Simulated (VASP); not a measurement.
GaAs, 2 atoms in the cell. It takes space group F-43m (No. 216, cubic). The conventional cell has a = 5.750 Å, b = 5.750 Å, c = 5.750 Å, α = 90.00°, β = 90.00°, γ = 90.00°. Within 3.3 Å of Ga (site symmetry -43m) lie 4 As at 2.49 Å. As (site symmetry -43m) has 4 Ga at 2.49 Å within 3.3 Å. 

| Property | Result |
| --- | --- |
| Program | VASP 6.6.1 |
| Task | vibrations by perturbation theory |
| Functional | PBE |
| Potentials or basis | VASP PAW PBE potentials, release 64 (Ga_d, As) |
| Cutoff | 500 eV |
| k mesh | 8 × 8 × 8 |
| Occupations | gaussian, width 0.01 eV |
| Spin | no spin polarisation |
| Dipole correction | no |
| Further INCAR settings | ALGO = Normal; EDIFF = 1e-08; NBANDS = 16; IBRION = 8; NSW = 1 |

Potentials or basis: VASP PAW PBE potentials, release 64 (Ga_d, As).

The run is started by

```console
$ cat potpaw_PBE.64/Ga_d/POTCAR potpaw_PBE.64/As/POTCAR > POTCAR
$ mpirun -np 1 vasp_std > vasp.out
```

Hardware: 1 thread of Intel Xeon 8481C (shared host).

Q: How long does it take, and how much memory?

A: It took 5.2 min on 1 thread of Intel Xeon 8481C, with other jobs on the host, peak memory 0.31 GiB. Counts: scf iterations 42, k points 29.
